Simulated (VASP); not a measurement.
# BN (P6_3mc) in VASP: notebook

Runs on BN. Level: PBEsol. Tasks: single point.

Everything below comes from runs of VASP 6.6.1. Logs are shortened: lines on timing, memory, paths and dates and some standing lists are left out, and cuts for length are marked.

### 1 The cell of the first run

The structure is hexagonal, space group P6_3mc (No. 186). Conventional cell: a = 2.541 Å, b = 2.541 Å, c = 4.203 Å, α = 90.00°, β = 90.00°, γ = 120.00°. B (site symmetry 3m) has 4 N at 1.56 to 1.57 Å within 2.1 Å. N (site symmetry 3m) has 4 B at 1.56 to 1.57 Å within 2.1 Å.

### 2 Single point, PBEsol

INCAR

```
SYSTEM = BN
PREC = Accurate ; ENCUT = 600
EDIFF = 1E-6 ; ISMEAR = 0
SIGMA = 0.02 ; LREAL = .False.
LASPH = .True. ; NELM = 120
ALGO = Normal ; ISIF = 2
LWAVE = .False. ; LCHARG = .False.
GGA = PS ; NBANDS = 16
GGA_COMPAT = .False.
```

KPOINTS

```
regular mesh
0
Gamma
  12 12 6
  0 0 0
```

POSCAR

```
BN
1.0
    2.5410015227      0.0000000000      0.0000000000
   -1.2705007614      2.2005718697      0.0000000000
    0.0000000000      0.0000000000      4.2032966695
B N
2 2
Direct
    0.3333333333      0.6666666667     -0.0002330906
    0.6666666667      0.3333333333      0.4997669094
    0.3333333333      0.6666666667      0.3742330906
    0.6666666667      0.3333333333      0.8742330906
```

Potentials or basis: VASP PAW PBE potentials, release 64 (B, N).

Launch:

```bash
> cat potpaw_PBE.64/B/POTCAR potpaw_PBE.64/N/POTCAR > POTCAR
> mpirun -np 1 vasp_std > vasp.out
```

OUTCAR:

```text
SYSTEM = BN
   PREC = Accurate
   ENCUT = 600
   EDIFF = 1E-6
   ISMEAR = 0
   LREAL = .False.
   LASPH = .True.
   NELM = 120
   ISIF = 2
   GGA = PS

 ion  position               nearest neighbor table
   1  0.333  0.667  1.000-   4 1.56   4 1.56   4 1.56   3 1.57
   2  0.667  0.333  0.500-   3 1.56   3 1.56   3 1.56   4 1.57
   3  0.333  0.667  0.374-   2 1.56   2 1.56   2 1.56   1 1.57
   4  0.667  0.333  0.874-   1 1.56   1 1.56   1 1.56   2 1.57

  LATTYP: Found a hexagonal cell.
 ALAT       =     2.5410015227
 C/A-ratio  =     1.6541889613

  Lattice vectors:

 A1 = (   2.5410015227,   0.0000000000,   0.0000000000)
 A2 = (  -1.2705007614,   2.2005718697,   0.0000000000)
 A3 = (   0.0000000000,   0.0000000000,   4.2032966695)

Analysis of symmetry for initial positions (statically):
=====================================================================
 Subroutine PRICEL returns:
 Original cell was already a primitive cell.

 Routine SETGRP: Setting up the symmetry group for a
 hexagonal supercell.

 Subroutine GETGRP returns: Found 12 space group operations
 (whereof  6 operations were pure point group operations)
 out of a pool of 24 trial point group operations.

The static configuration has the point symmetry C_3v.
 The point group associated with its full space group is C_6v.

Analysis of symmetry for dynamics (positions and initial velocities):
=====================================================================
 Subroutine PRICEL returns:
 Original cell was already a primitive cell.

 Routine SETGRP: Setting up the symmetry group for a
 hexagonal supercell.

 Subroutine GETGRP returns: Found 12 space group operations
 (whereof  6 operations were pure point group operations)
 out of a pool of 24 trial point group operations.

The dynamic configuration has the point symmetry C_3v.
 The point group associated with its full space group is C_6v.

 Subroutine INISYM returns: Found 12 space group operations
 (whereof  6 operations are pure point group operations),
 and found     1 'primitive' translations

----------------------------------------------------------------------------------------

                                     Primitive cell

  volume of cell :      23.5034

  direct lattice vectors                    reciprocal lattice vectors
     2.541001523  0.000000000  0.000000000     0.393545612  0.227213665  0.000000000
    -1.270500761  2.200571870  0.000000000     0.000000000  0.454427330  0.000000000
     0.000000000  0.000000000  4.203296670     0.000000000  0.000000000  0.237908499

  length of vectors
     2.541001523  2.541001523  4.203296670     0.454427330  0.454427330  0.237908499

  position of ions in fractional coordinates (direct lattice)
     0.333333333  0.666666667  0.999766909
     0.666666667  0.333333333  0.499766909
     0.333333333  0.666666667  0.374233091
     0.666666667  0.333333333  0.874233091

  ion indices of the primitive-cell ions
   primitive index   ion index
                 1           1
                 2           2
                 3           3
                 4           4

----------------------------------------------------------------------------------------

 KPOINTS: regular mesh

Automatic generation of k-mesh.
 Grid dimensions read from file:
 generate k-points for:   12   12    6

 Generating k-lattice:

  Cartesian coordinates                     Fractional coordinates (reciprocal lattice)
     0.032795468  0.018934472  0.000000000     0.083333333  0.000000000  0.000000000
     0.000000000  0.037868944  0.000000000     0.000000000  0.083333333  0.000000000
     0.000000000  0.000000000  0.039651416     0.000000000  0.000000000  0.166666667

  Length of vectors
     0.037868944  0.037868944  0.039651416

  Shift w.r.t. Gamma in fractional coordinates (k-lattice)
     0.000000000  0.000000000  0.000000000

 Subroutine IBZKPT returns following result:
 ===========================================

 Found     76 irreducible k-points:

 Following reciprocal coordinates:
            Coordinates               Weight
  0.000000  0.000000  0.000000      1.000000
  0.083333  0.000000  0.000000      6.000000
  0.166667 -0.000000  0.000000      6.000000
  0.250000 -0.000000  0.000000      6.000000
  0.333333 -0.000000  0.000000      6.000000
  0.416667 -0.000000  0.000000      6.000000
[... 16 lines left out ...]
  0.250000 -0.000000  0.166667     12.000000
  0.333333 -0.000000  0.166667     12.000000
 [... further k-points ...]
   k-points           NKPTS =     76   k-points in BZ     NKDIM =     76   number of bands    NBANDS=     16
   number of dos      NEDOS =    301   number of ions     NIONS =      4
   total plane-waves  NPLWV =  14400
   dimension x,y,z NGX =    20 NGY =   20 NGZ =   36
   dimension x,y,z NGXF=    40 NGYF=   40 NGZF=   72
   ions per type =               2   2
   NGX,Y,Z   is equivalent  to a cutoff of  13.09, 13.09, 14.24 a.u.
   NGXF,Y,Z  is equivalent  to a cutoff of  26.17, 26.17, 28.48 a.u.
 SYSTEM =  BN
   PREC   = accura    normal or accurate (medium, high low for compatibility)
   ISTART =      0    job   : 0-new  1-cont  2-samecut
   ICHARG =      2    charge: 1-file 2-atom 10-const
   ISPIN  =      1    spin polarized calculation?
   LNONCOLLINEAR =      F non collinear calculations
   LSORBIT =      F    spin-orbit coupling
   LASPH  =      T    aspherical Exc in radial PAW
   ENCUT  =  600.0 eV  44.10 Ry    6.64 a.u.   5.08  5.08  8.40*2*pi/ulx,y,z
   NELM   =    120;   NELMIN=  2; NELMDL= -5     # of ELM steps
   EDIFF  = 0.1E-05   stopping-criterion for ELM
   LREAL  =      F    real-space projection
   EDIFFG = 0.1E-04   stopping-criterion for IOM
   NSW    =      0    number of steps for IOM
   IBRION =     -1    ionic relax: 0-MD 1-quasi-New 2-CG
   NFREE  =      0    steps in history (QN), initial steepest desc. (CG)
   ISIF   =      2    stress and relaxation
   ISYM   =      2    0-nonsym 1-usesym 2-fastsym
   POTIM  = 0.5000    time-step for ionic-motion
   TEBEG  =    0.0;   TEEND  =   0.0 temperature during run
   PSTRESS=    0.0 pullay stress
   NELECT =      16.0000    total number of electrons
   NUPDOWN=      -1.0000    fix difference up-down
   EMIN   =  10.00;   EMAX   =-10.00  energy-range for DOS
   EFERMI =   0.00;   METHOD = LEGACY
   ISMEAR =     0;   SIGMA  =   0.02  broadening in eV -4-tet -1-fermi 0-gaus
   EFERMI_NEDOS =   21; number of points for ismear=-14 and -15
   IALGO  =     38    algorithm
   IMIX   =      4    mixing-type and parameters
     AMIX     =   0.40;   BMIX     =  1.00
     AMIX_MAG =   1.60;   BMIX_MAG =  1.00
  volume/ion in A,a.u.               =       5.88        39.65
  Fermi-wavevector in a.u.,A,eV,Ry     =   1.440140  2.721470 28.218519  2.074003
  Thomas-Fermi vector in A             =   2.558917
   LORBIT       =      0    0 simple, 1 ext, 2 COOP (PROOUT), +10 PAW based schemes
   GGA     = PS    functional components
   LHFCALC =     F    Hartree Fock is set to
   AEXX    =    0.0000 exact exchange contribution
   IVDW    =     0    specifies the selected vdW correction
   LEPSILON=     F    determine dielectric tensor
   LRPA    =     F    only Hartree local field effects (RPA)
 non-spin polarized calculation
 Gauss-broadening in eV      SIGMA  =   0.02
  energy-cutoff  :      600.00
  volume of cell :       23.50
 maximum number of plane-waves:       801
   NGX = 11   NGY = 11   NGZ = 17

 number of electron      16.0000003 magnetization

 Free energy of the ion-electron system (eV)
  ---------------------------------------------------
  ext. energy  EPLUGINS =         0.00000000
  ---------------------------------------------------
  free energy    TOTEN  =       -36.63338853 eV

  energy without entropy =      -36.63338853  energy(sigma->0) =      -36.63338853

 E-fermi :   7.6915     XC(G=0): -13.0326

 val. band max:        7.5888594966   @ k =   0.0000   0.0000   0.0000
 cond. band min:      12.5349759803   @ k =   0.3333   0.3333   0.0000
 fundamental gap:      4.9461164837
 Fermi energy:         7.6914922799

 k-point     1 :       0.0000    0.0000    0.0000
  band No.  band energies     occupation
      1     -12.9051      2.00000
      2      -8.6771      2.00000
      3      -3.4774      2.00000
      4       5.4410      2.00000
      5       5.4410      2.00000
      6       7.3067      2.00000
[... 8 lines left out ...]
     15      19.4792      0.00000
     16      23.7252      0.00000

 k-point     2 :       0.0833    0.0000    0.0000
  band No.  band energies     occupation
      1     -12.7524      2.00000
      2      -8.5593      2.00000
      3      -3.3262      2.00000
      4       4.7410      2.00000
      5       5.1529      2.00000
      6       7.0097      2.00000
[... 8 lines left out ...]
     15      19.9249      0.00000
     16      23.4892      0.00000

 k-point     3 :       0.1667   -0.0000    0.0000
  band No.  band energies     occupation
      1     -12.2991      2.00000
      2      -8.2222      2.00000
      3      -2.8782      2.00000
      4       3.0576      2.00000
      5       4.4782      2.00000
      6       5.5871      2.00000
[... 8 lines left out ...]
     15      21.0828      0.00000
     16      22.7970      0.00000

 k-point     4 :       0.2500   -0.0000    0.0000
  band No.  band energies     occupation
      1     -11.5617      2.00000
      2      -7.7282      2.00000
      3      -2.1545      2.00000
      4       1.0637      2.00000
      5       3.7250      2.00000
      6       3.8064      2.00000
[... 8 lines left out ...]
     15      22.5787      0.00000
     16      22.9796      0.00000
[... 324 lines left out ...]
 k-point    22 :       0.1667   -0.0000    0.1667
  band No.  band energies     occupation
      1     -12.1344      2.00000
      2      -8.7698      2.00000
      3      -2.0634      2.00000
      4       3.2032      2.00000
      5       4.6113      2.00000
      6       5.1425      2.00000
[... 8 lines left out ...]
     15      20.7630      0.00000
     16      22.8319      0.00000

 k-point    23 :       0.2500   -0.0000    0.1667
  band No.  band energies     occupation
      1     -11.4020      2.00000
      2      -8.2153      2.00000
      3      -1.4861      2.00000
      4       1.2821      2.00000
      5       3.3656      2.00000
      6       3.8655      2.00000
[... 8 lines left out ...]
     15      22.2388      0.00000
     16      23.0837      0.00000

 k-point    24 :       0.3333   -0.0000    0.1667
  band No.  band energies     occupation
      1     -10.4306      2.00000
      2      -7.6172      2.00000
      3      -1.3349      2.00000
      4       0.1288      2.00000
      5       1.5648      2.00000
      6       3.2374      2.00000
[... 8 lines left out ...]
     15      23.6367      0.00000
     16      23.8939      0.00000

 [... further k-points ...]

------------------------ aborting loop because EDIFF is reached ----------------------------------------

  FORCE on cell =-STRESS in cart. coord.  units (eV):
  Direction    XX          YY          ZZ          XY          YZ          ZX
  --------------------------------------------------------------------------------------
  -------------------------------------------------------------------------------------
  Total        0.0494429      0.0494429      0.0414039     -0.0000000      0.0000000     -0.0000000
  in kB        3.3704216      3.3704216      2.8224157     -0.0000000      0.0000000     -0.0000000
  external PRESSURE =       3.1877530 kB  Pullay stress =       0.0000000 kB

 VOLUME and BASIS-vectors are now :
 -----------------------------------------------------------------------------
  energy-cutoff  :      600.00
  volume of cell :       23.50
      direct lattice vectors                 reciprocal lattice vectors
     2.541001523  0.000000000  0.000000000     0.393545612  0.227213665  0.000000000
    -1.270500761  2.200571870  0.000000000     0.000000000  0.454427330  0.000000000
     0.000000000  0.000000000  4.203296670     0.000000000  0.000000000  0.237908499

 POSITION                                       TOTAL-FORCE (eV/Angst)
 -----------------------------------------------------------------------------------
     -0.00000      1.46705      4.20232         0.000000      0.000000      0.003015
      1.27050      0.73352      2.10067         0.000000      0.000000      0.003015
     -0.00000      1.46705      1.57301        -0.000000     -0.000000     -0.003015
      1.27050      0.73352      3.67466         0.000000      0.000000     -0.003015
 -----------------------------------------------------------------------------------
    total drift:                               -0.000000     -0.000000     -0.000376

  FREE ENERGIE OF THE ION-ELECTRON SYSTEM (eV)
  ---------------------------------------------------
  free  energy   TOTEN  =       -36.6333885319 eV

  energy  without entropy=      -36.6333885319  energy(sigma->0) =      -36.63338853
```

It used 29 s of CPU time on 1 thread of Intel(R) Xeon(R) Processor (Emerald Rapids), with other jobs on the host.

What came out:

```
Free energy            : -36.6334 eV
Pressure               : 0.3 GPa
Largest force          : 0.003 eV/Å
Band gap on the k mesh : 4.95 eV (least direct gap 8.22 eV)
```

Forces on the atoms (eV/Å):
```
B    0.000  0.000  0.003
B    0.000  0.000  0.003
N    0.000  0.000 -0.003
N    0.000  0.000 -0.003
```

Levels at points of the mesh, in eV from the valence-band top:
```tsv
k point	band 5	band 6	band 7	band 8	band 9	band 10	band 11	band 12
(0.00, 0.00, 0.00)	-2.15	-0.28	0.00	0.00	8.33	8.33	8.57	9.54
(0.50, 0.00, 0.00)	-6.99	-5.05	-4.51	-2.13	6.58	7.82	10.55	11.43
(0.00, 0.00, 0.50)	-1.19	-1.19	-1.19	-1.19	9.48	9.48	9.89	9.89
(0.50, 0.00, 0.50)	-3.82	-3.82	-3.61	-3.61	6.46	6.46	9.97	9.97
```

Caveat: the PAW data sets were made with another functional, which shifts forces and pressure a little.

### 3 Single point, PBEsol (atoms moved along the polar distortion)

INCAR

```
PREC = Accurate
ENCUT = 600
EDIFF = 1E-6
ISMEAR = 0
SIGMA = 0.01
LREAL = False
LASPH = True
NELM = 120
ALGO = Normal
ISIF = 2
LWAVE = False
LCHARG = False
GGA = PS
NBANDS = 16
GGA_COMPAT = False
```

KPOINTS

```
Automatic mesh
0
Gamma
  12 12 6
```

POSCAR

```
BN
1.0
    2.5410015227      0.0000000000      0.0000000000
   -1.2705007614      2.2005718697      0.0000000000
    0.0000000000      0.0000000000      4.2032966695
B N
2 2
Direct
    0.3333333333      0.6666666667     -0.0378932362
    0.6666666667      0.3333333333      0.4621067638
    0.3333333333      0.6666666667      0.4118932362
    0.6666666667      0.3333333333      0.9118932362
```

Potentials or basis: VASP PAW PBE potentials, release 64 (B, N).

Launch:

```bash
> cat potpaw_PBE.64/B/POTCAR potpaw_PBE.64/N/POTCAR > POTCAR
> mpirun -np 1 vasp_std > vasp.out
```

It took 20 s on 1 thread of Intel Xeon 8481C, shared host; peak memory 0.15 GiB.

It converged, with:

| Item | Value |
| --- | --- |
| Free energy | -35.3538 eV |
| Pressure | 19.3 GPa |
| Largest force | 2.444 eV/Å |
| Band gap on the k mesh | 3.70 eV (least direct gap 6.21 eV) |

Forces on the atoms (eV/Å):
```
B    0.000  0.000  2.444
B    0.000  0.000  2.444
N    0.000  0.000 -2.444
N    0.000  0.000 -2.444
```

Stress tensor (GPa, compression positive):
```
 7.68  0.00  0.00
 0.00  7.68  0.00
 0.00  0.00 42.54
```

Levels at points of the mesh, in eV from the valence-band top:
```csv
k point,band 5,band 6,band 7,band 8,band 9,band 10,band 11,band 12
"(0.00, 0.00, 0.00)",-4.18,-2.62,-2.62,0.00,7.20,7.56,7.56,8.31
"(0.50, 0.00, 0.00)",-7.23,-7.14,-5.06,-3.85,5.20,5.92,9.41,9.81
"(0.00, 0.00, 0.50)",-3.45,-3.45,-3.45,-3.45,8.16,8.16,8.59,8.59
"(0.50, 0.00, 0.50)",-6.20,-6.20,-3.13,-3.13,3.92,3.92,7.44,7.44
```

Caveat: the cell differs from its parent crystal (atoms moved along the polar distortion); the stress differs along the axes, from 8 to 43 GPa; the PAW data sets were made with another functional, which shifts forces and pressure a little.
